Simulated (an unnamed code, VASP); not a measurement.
# One calculation of AlIn5Sb6, two programs

```
Al In Sb
1.0
     4.63985    0.00000    0.00000
     0.00000    4.63985    0.00000
     0.00000    0.00000   19.70882
Al In Sb
1 5 6
Direct
  0.00000 0.00000 0.00000
  0.00000 0.00000 0.67019
  0.50000 0.50000 0.84021
  0.50000 0.50000 0.15979
  0.00000 0.00000 0.32981
  0.50000 0.50000 0.50000
  0.50000 0.00000 0.92591
  0.00000 0.50000 0.07409
  0.50000 0.00000 0.24476
  0.00000 0.50000 0.41490
  0.50000 0.00000 0.58510
  0.00000 0.50000 0.75524
```

Alike in both runs: functional PBE; k mesh 8 × 8 × 2; occupations gaussian, width 0.1 eV; no spin polarisation.

The unnamed code relaxed the structure, and its values are those at the end. VASP's run is a single point on that final structure, the one shown.

|  | VASP | unnamed code |
| --- | --- | --- |
| version | VASP 6.6.1 | unnamed code |
| potentials or method | VASP PAW PBE potentials, release 64 (Al, In_d, Sb) | scalar-relativistic, plane waves, PAW |
| plane-wave cutoff (eV) | 520 | 420 |
| valence electrons in the cell | 98 | 158 |

```csv
,VASP,unnamed code,unnamed code less VASP
gap on the k mesh at the Fermi level (eV),none,none,-
pressure (GPa),0.0,0.0,-0.01
rms of the force components (eV/Å),0.004,0.000,-0.0034
```

A gap of «none» marks a metal or a gap that the smearing closes. VASP's potentials hold 98 valence electrons a cell and the unnamed code's 158, so a difference there can come from the potentials and not from the codes.

Spin-orbit coupling is off throughout.

Time and hardware:

|  | unnamed code | VASP |
| --- | --- | --- |
| wall time | 19 min | not given |
| run on | 1 thread | 1 core |
| processor | Intel Xeon at 2.5 GHz (Skylake/Cascade Lake) | Intel Xeon Platinum 8488C (Sapphire Rapids) |
| launch command | `dft run input.yaml --threads 1 --pin off --max-ram 2560MiB --backend cpu --events-out ev --progress --plain --runs-dir out` | `mpirun -np 1 vasp_std > vasp.out` |

Each run was timed once on a host shared with other jobs, which can slow it. The unnamed code's time covers its whole relaxation, of 5 steps. The unnamed code was a development build. These times show the scale of the cost.
